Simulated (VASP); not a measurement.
A run of VASP 6.6.1 is set up as follows.

File INCAR:

```
PREC = Accurate
ENCUT = 500
EDIFF = 1E-6
ISMEAR = -1
SIGMA = 0.1
LREAL = F
LASPH = T
NELM = 120
ALGO = Normal
ISIF = 2
LWAVE = F
LCHARG = F
NBANDS = 32
GGA_COMPAT = F
```

KPOINTS

```
regular mesh
0
Gamma
  7 7 4
```

The input POSCAR:

```
NbSb2
1.0
    5.1195000000     -1.8159500000      0.0000000000
    5.1195000000      1.8159500000      0.0000000000
   -4.1753136200      0.0000000000      7.2114939700
Nb Sb
2 4
Direct
    0.8430000000      0.8430000000      0.3040000000
    0.1570000000      0.1570000000      0.6960000000
    0.1420000000      0.1420000000      0.0270000000
    0.8580000000      0.8580000000      0.9730000000
    0.5960000000      0.5960000000      0.3930000000
    0.4040000000      0.4040000000      0.6070000000
```

Potentials or basis: VASP PAW LDA potentials, release 64 (Nb_sv, Sb).

The run is started by

```bash
$ cat potpaw_LDA.64/Nb_sv/POTCAR potpaw_LDA.64/Sb/POTCAR > POTCAR
$ mpirun -np 1 vasp_std > vasp.out
```

(1) Estimate the pressure.

(2) What does it give for the largest force?

(3) Predict the band gap on the k mesh.

Answers

(1) -2.6 GPa.

(2) 0.816 eV/Å.

(3) zero (bands 23 and 24 overlap by 0.12 eV).

Caveat: spin-orbit coupling is left out, which moves the levels of the heavy elements.

Run time: the LDA single point behind this (6 atoms in its input) took 9.6 min of wall time on one MPI rank of Intel Xeon 8259CL. The host was shared with other jobs, which can slow a run.
